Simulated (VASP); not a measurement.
Input of a VASP 6.6.1 run:

File INCAR:

```
SYSTEM = SnO2
PREC = Accurate
ENCUT = 520
EDIFF = 1E-6
ISMEAR = 0
SIGMA = 0.15
LREAL = .False.
LASPH = .True.
NELM = 80
ALGO = Normal
ISIF = 2
LWAVE = .False.
LCHARG = .False.
GGA = PE
NBANDS = 20
```

File KPOINTS:

```
Automatic mesh
0
Gamma
  16 16 16
  0 0 0
```

The input POSCAR:

```
SnO2
1.0
    0.0000000000      2.5716524213      2.5716524213
    2.5716524213      0.0000000000      2.5716524213
    2.5716524213      2.5716524213      0.0000000000
Sn O
1 2
Direct
    0.0000000000      0.0000000000      0.0000000000
    0.2359684024      0.2359684024      0.2359684024
    0.7359684024      0.7359684024      0.7359684024
```

Potentials or basis: VASP PAW PBE potentials, release 64 (Sn_d, O).

Command:

```console
$ cat potpaw_PBE.64/Sn_d/POTCAR potpaw_PBE.64/O/POTCAR > POTCAR
$ mpirun -np 1 vasp_std > vasp.out
```

(1) Predict the largest force.

(2) Estimate the band gap on the k mesh.

Answers

(1) 1.090 eV/Å.

(2) zero (bands 13 and 14 overlap by 0.17 eV).

Caveat: the cell differs from its parent crystal (all O atoms moved +0.125 Å, as atom 2 towards its neighbour atom 1 (Sn) at 2.227 Å); semilocal functionals underestimate gaps, and a narrow one can read as zero; spin-orbit coupling is left out, which moves the levels of the heavy elements; forces of over 1 eV/Å act on the atoms, so gaps and moduli don't describe the material at rest.

Cost: the PBE single point behind this (3 atoms in its input) took 4.2 min on one MPI rank of Intel Xeon Platinum 8488C (Sapphire Rapids). The host was shared, so the time is rough.
